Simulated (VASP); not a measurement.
# WS2 in VASP: notebook

The runs below take WS2 through single point, relaxation of shape and atoms at fixed volume, with PBEsol, PBEsol+U.

All numbers are computed with VASP 6.6.1; they aren't measurements. Logs are shortened: lines on timing, memory, paths and dates and some standing lists are left out, and cuts for length are marked.

### 1 The cell of the first run

The cell holds a slab with vacuum, 3 atoms: a = 3.147 Å, b = 3.147 Å, c = 17.449 Å, α = 90.00°, β = 90.00°, γ = 120.00°.

### 2 Single point, PBEsol (volume scaled by 1.03, then relaxed in part)

Contents of INCAR:

```
SYSTEM = WS2
PREC = Accurate
ENCUT = 520
EDIFF = 1E-7
ISMEAR = 0
SIGMA = 0.02
LREAL = .False.
LASPH = .True.
NELM = 100
ALGO = Normal
ISIF = 2
LWAVE = .False.
LCHARG = .True.
GGA = PS
LELF = .True.
LVHAR = .True.
NBANDS = 20
```

Contents of KPOINTS:

```
regular mesh
0
Gamma
  12 12 2
  0 0 0
```

Contents of POSCAR:

```
WS2
1.0
    3.1469096389      0.0000000000      0.0000000000
   -1.5734548195      2.7253036907      0.0000000000
    0.0000000000      0.0000000000     17.4494473167
W S
1 2
Direct
    0.3333333333      0.6666666667      0.0000000000
    0.6666666667      0.3333333333      0.9102136803
    0.6666666667      0.3333333333      0.0897863197
```

Potentials or basis: VASP PAW PBE potentials, release 64 (W_sv, S).

Launch:

```bash
cat potpaw_PBE.64/W_sv/POTCAR potpaw_PBE.64/S/POTCAR > POTCAR
mpirun -np 1 vasp_std > vasp.out
```

OUTCAR:

```text
SYSTEM = WS2
   PREC = Accurate
   ENCUT = 520
   EDIFF = 1E-7
   ISMEAR = 0
   LREAL = .False.
   LASPH = .True.
   NELM = 100
   ISIF = 2
   GGA = PS

 ion  position               nearest neighbor table
   1  0.333  0.667  0.000-   2 2.40   3 2.40   2 2.40   3 2.40   2 2.40   3 2.40
   2  0.667  0.333  0.910-   1 2.40   1 2.40   1 2.40
   3  0.667  0.333  0.090-   1 2.40   1 2.40   1 2.40

  LATTYP: Found a hexagonal cell.
 ALAT       =     3.1469096389
 C/A-ratio  =     5.5449470493

  Lattice vectors:

 A1 = (   3.1469096389,   0.0000000000,   0.0000000000)
 A2 = (  -1.5734548195,   2.7253036907,   0.0000000000)
 A3 = (   0.0000000000,   0.0000000000,  17.4494473167)

Analysis of symmetry for initial positions (statically):
=====================================================================
 Subroutine PRICEL returns:
 Original cell was already a primitive cell.

 Routine SETGRP: Setting up the symmetry group for a
 hexagonal supercell.

 Subroutine GETGRP returns: Found 12 space group operations
 (whereof 12 operations were pure point group operations)
 out of a pool of 24 trial point group operations.

The static configuration has the point symmetry D_3h.

Analysis of symmetry for dynamics (positions and initial velocities):
=====================================================================
 Subroutine PRICEL returns:
 Original cell was already a primitive cell.

 Routine SETGRP: Setting up the symmetry group for a
 hexagonal supercell.

 Subroutine GETGRP returns: Found 12 space group operations
 (whereof 12 operations were pure point group operations)
 out of a pool of 24 trial point group operations.

The dynamic configuration has the point symmetry D_3h.

 Subroutine INISYM returns: Found 12 space group operations
 (whereof 12 operations are pure point group operations),
 and found     1 'primitive' translations

----------------------------------------------------------------------------------------

                                     Primitive cell

  volume of cell :     149.6514

  direct lattice vectors                    reciprocal lattice vectors
     3.146909639  0.000000000  0.000000000     0.317772073  0.183465792  0.000000000
    -1.573454819  2.725303691  0.000000000     0.000000000  0.366931584  0.000000000
     0.000000000  0.000000000 17.449447317     0.000000000  0.000000000  0.057308405

  length of vectors
     3.146909639  3.146909639 17.449447317     0.366931584  0.366931584  0.057308405

  position of ions in fractional coordinates (direct lattice)
     0.333333333  0.666666667  0.000000000
     0.666666667  0.333333333  0.910213680
     0.666666667  0.333333333  0.089786320

  ion indices of the primitive-cell ions
   primitive index   ion index
                 1           1
                 2           2
                 3           3

----------------------------------------------------------------------------------------

 KPOINTS: regular mesh

Automatic generation of k-mesh.
 Grid dimensions read from file:
 generate k-points for:   12   12    2

 Generating k-lattice:

  Cartesian coordinates                     Fractional coordinates (reciprocal lattice)
     0.026481006  0.015288816  0.000000000     0.083333333  0.000000000  0.000000000
     0.000000000  0.030577632  0.000000000     0.000000000  0.083333333  0.000000000
     0.000000000  0.000000000  0.028654203     0.000000000  0.000000000  0.500000000

  Length of vectors
     0.030577632  0.030577632  0.028654203

  Shift w.r.t. Gamma in fractional coordinates (k-lattice)
     0.000000000  0.000000000  0.000000000

 Subroutine IBZKPT returns following result:
 ===========================================

 Found     38 irreducible k-points:

 Following reciprocal coordinates:
            Coordinates               Weight
  0.000000  0.000000  0.000000      1.000000
  0.083333  0.000000  0.000000      6.000000
  0.166667  0.000000  0.000000      6.000000
  0.250000  0.000000  0.000000      6.000000
  0.333333  0.000000  0.000000      6.000000
  0.416667  0.000000  0.000000      6.000000
[... 16 lines left out ...]
  0.250000  0.000000  0.500000      6.000000
  0.333333  0.000000  0.500000      6.000000
 [... further k-points ...]
   k-points           NKPTS =     38   k-points in BZ     NKDIM =     38   number of bands    NBANDS=     20
   number of dos      NEDOS =    301   number of ions     NIONS =      3
   total plane-waves  NPLWV =  80640
   dimension x,y,z NGX =    24 NGY =   24 NGZ =  140
   dimension x,y,z NGXF=    48 NGYF=   48 NGZF=  280
   ions per type =               1   2
   NGX,Y,Z   is equivalent  to a cutoff of  12.68, 12.68, 13.34 a.u.
   NGXF,Y,Z  is equivalent  to a cutoff of  25.36, 25.36, 26.68 a.u.
 SYSTEM =  WS2
   PREC   = accura    normal or accurate (medium, high low for compatibility)
   ISTART =      0    job   : 0-new  1-cont  2-samecut
   ICHARG =      2    charge: 1-file 2-atom 10-const
   ISPIN  =      1    spin polarized calculation?
   LNONCOLLINEAR =      F non collinear calculations
   LSORBIT =      F    spin-orbit coupling
   LASPH  =      T    aspherical Exc in radial PAW
   ENCUT  =  520.0 eV  38.22 Ry    6.18 a.u.   5.85  5.85 32.44*2*pi/ulx,y,z
   NELM   =    100;   NELMIN=  2; NELMDL= -5     # of ELM steps
   EDIFF  = 0.1E-06   stopping-criterion for ELM
   LREAL  =      F    real-space projection
   EDIFFG = 0.1E-05   stopping-criterion for IOM
   NSW    =      0    number of steps for IOM
   IBRION =     -1    ionic relax: 0-MD 1-quasi-New 2-CG
   NFREE  =      0    steps in history (QN), initial steepest desc. (CG)
   ISIF   =      2    stress and relaxation
   ISYM   =      2    0-nonsym 1-usesym 2-fastsym
   POTIM  = 0.5000    time-step for ionic-motion
   TEBEG  =    0.0;   TEEND  =   0.0 temperature during run
   PSTRESS=    0.0 pullay stress
   NELECT =      26.0000    total number of electrons
   NUPDOWN=      -1.0000    fix difference up-down
   EMIN   =  10.00;   EMAX   =-10.00  energy-range for DOS
   EFERMI =   0.00;   METHOD = LEGACY
   ISMEAR =     0;   SIGMA  =   0.02  broadening in eV -4-tet -1-fermi 0-gaus
   EFERMI_NEDOS =   21; number of points for ismear=-14 and -15
   IALGO  =     38    algorithm
   IMIX   =      4    mixing-type and parameters
     AMIX     =   0.40;   BMIX     =  1.00
     AMIX_MAG =   1.60;   BMIX_MAG =  1.00
  volume/ion in A,a.u.               =      49.88       336.63
  Fermi-wavevector in a.u.,A,eV,Ry     =   0.913494  1.726253 11.353669  0.834471
  Thomas-Fermi vector in A             =   2.038012
   LORBIT       =      0    0 simple, 1 ext, 2 COOP (PROOUT), +10 PAW based schemes
   GGA     = PS    functional components
   LHFCALC =     F    Hartree Fock is set to
   AEXX    =    0.0000 exact exchange contribution
   IVDW    =     0    specifies the selected vdW correction
   LEPSILON=     F    determine dielectric tensor
   LRPA    =     F    only Hartree local field effects (RPA)
 non-spin polarized calculation
 Gauss-broadening in eV      SIGMA  =   0.02
  energy-cutoff  :      520.00
  volume of cell :      149.65
 maximum number of plane-waves:      4058
 NGX is ok and might be reduce to    24
   NGX = 11   NGY = 11   NGZ = 65

 number of electron      25.9999997 magnetization

 Free energy of the ion-electron system (eV)
  ---------------------------------------------------
  ext. energy  EPLUGINS =         0.00000000
  ---------------------------------------------------
  free energy    TOTEN  =       -25.24901858 eV

  energy without entropy =      -25.24901858  energy(sigma->0) =      -25.24901858

 E-fermi :  -1.1021     XC(G=0):  -4.4698

 val. band max:       -1.2800310205   @ k =   0.3333   0.3333   0.0000
 cond. band min:       0.6562115951   @ k =   0.3333   0.3333   0.5000
 fundamental gap:      1.9362426156
 Fermi energy:        -1.1021236659

 k-point     1 :       0.0000    0.0000    0.0000
  band No.  band energies     occupation
      1     -75.1870      2.00000
      2     -39.4644      2.00000
      3     -39.2711      2.00000
      4     -39.2711      2.00000
      5     -16.1668      2.00000
      6     -14.4740      2.00000
[... 12 lines left out ...]
     19       4.2484      0.00000
     20       4.3724      0.00000

 k-point     2 :       0.0833    0.0000    0.0000
  band No.  band energies     occupation
      1     -75.1857      2.00000
      2     -39.4597      2.00000
      3     -39.2972      2.00000
      4     -39.2771      2.00000
      5     -16.0458      2.00000
      6     -14.4295      2.00000
[... 12 lines left out ...]
     19       4.3890      0.00000
     20       4.7847      0.00000

 k-point     3 :       0.1667    0.0000    0.0000
  band No.  band energies     occupation
      1     -75.1820      2.00000
      2     -39.4468      2.00000
      3     -39.3678      2.00000
      4     -39.2936      2.00000
      5     -15.7009      2.00000
      6     -14.3029      2.00000
[... 12 lines left out ...]
     19       4.7942      0.00000
     20       5.6061      0.00000

 k-point     4 :       0.2500    0.0000    0.0000
  band No.  band energies     occupation
      1     -75.1771      2.00000
      2     -39.4629      2.00000
      3     -39.4291      2.00000
      4     -39.3159      2.00000
      5     -15.1870      2.00000
      6     -14.1163      2.00000
[... 12 lines left out ...]
     19       5.4073      0.00000
     20       6.1095      0.00000

 k-point     5 :       0.3333    0.0000    0.0000
  band No.  band energies     occupation
      1     -75.1721      2.00000
      2     -39.5565      2.00000
      3     -39.4114      2.00000
      4     -39.3381      2.00000
      5     -14.6022      2.00000
      6     -13.9102      2.00000
[... 12 lines left out ...]
     19       6.0118      0.00000
     20       6.1202      0.00000
[... 353 lines left out ...]
      6     -14.4295      2.00000
[... 12 lines left out ...]
     19       4.1924      0.00000
     20       4.9379      0.00000

 k-point    22 :       0.1667    0.0000    0.5000
  band No.  band energies     occupation
      1     -75.1820      2.00000
      2     -39.4468      2.00000
      3     -39.3678      2.00000
      4     -39.2936      2.00000
      5     -15.7009      2.00000
      6     -14.3029      2.00000
[... 12 lines left out ...]
     19       4.6850      0.00000
     20       5.8884      0.00000

 k-point    23 :       0.2500    0.0000    0.5000
  band No.  band energies     occupation
      1     -75.1771      2.00000
      2     -39.4629      2.00000
      3     -39.4291      2.00000
      4     -39.3159      2.00000
      5     -15.1870      2.00000
      6     -14.1163      2.00000
[... 12 lines left out ...]
     19       5.2519      0.00000
     20       6.4620      0.00000

 k-point    24 :       0.3333    0.0000    0.5000
  band No.  band energies     occupation
      1     -75.1721      2.00000
      2     -39.5565      2.00000
      3     -39.4114      2.00000
      4     -39.3381      2.00000
      5     -14.6022      2.00000
      6     -13.9102      2.00000
[... 12 lines left out ...]
     19       5.9558      0.00000
     20       6.1901      0.00000

 [... further k-points ...]
[... 5 lines left out ...]
  --------------------------------------------------------------------------------------
  -------------------------------------------------------------------------------------
  Total       -0.0063693     -0.0063693      0.0203828      0.0000000      0.0000000      0.0000000
  in kB       -0.0681899     -0.0681899      0.2182199      0.0000000      0.0000000      0.0000000
  external PRESSURE =       0.0272800 kB  Pullay stress =       0.0000000 kB

 VOLUME and BASIS-vectors are now :
 -----------------------------------------------------------------------------
  energy-cutoff  :      520.00
  volume of cell :      149.65
      direct lattice vectors                 reciprocal lattice vectors
     3.146909639  0.000000000  0.000000000     0.317772073  0.183465792  0.000000000
    -1.573454819  2.725303691  0.000000000     0.000000000  0.366931584  0.000000000
     0.000000000  0.000000000 17.449447317     0.000000000  0.000000000  0.057308405

 POSITION                                       TOTAL-FORCE (eV/Angst)
 -----------------------------------------------------------------------------------
     -0.00000      1.81687      0.00000         0.000000     -0.000000      0.000000
      1.57345      0.90843     15.88273        -0.000000      0.000000     -0.015672
      1.57345      0.90843      1.56672        -0.000000     -0.000000      0.015672
 -----------------------------------------------------------------------------------
    total drift:                               -0.000000      0.000000     -0.000000

  FREE ENERGIE OF THE ION-ELECTRON SYSTEM (eV)
  ---------------------------------------------------
  free  energy   TOTEN  =       -25.2490185760 eV

  energy  without entropy=      -25.2490185760  energy(sigma->0) =      -25.24901858
```

Run time: 2.4 min. Hardware: 1 thread of AMD EPYC 9R45 (Zen 5), shared host; peak memory 0.27 GiB.

What came out:

```yaml
Free_energy: -25.2490 eV
Largest_force: 0.016 eV/Å
Band_gap_on_the_k_mesh: 1.94 eV, direct
```

Forces on the atoms (eV/Å):
```
W    0.000  0.000  0.000
S    0.000  0.000 -0.016
S    0.000  0.000  0.016
```

Caveat: the PAW data sets were made with another functional, which shifts forces and pressure a little; spin-orbit coupling is left out, which moves the levels of the heavy elements.

(Part 1 of 3 ends here.)
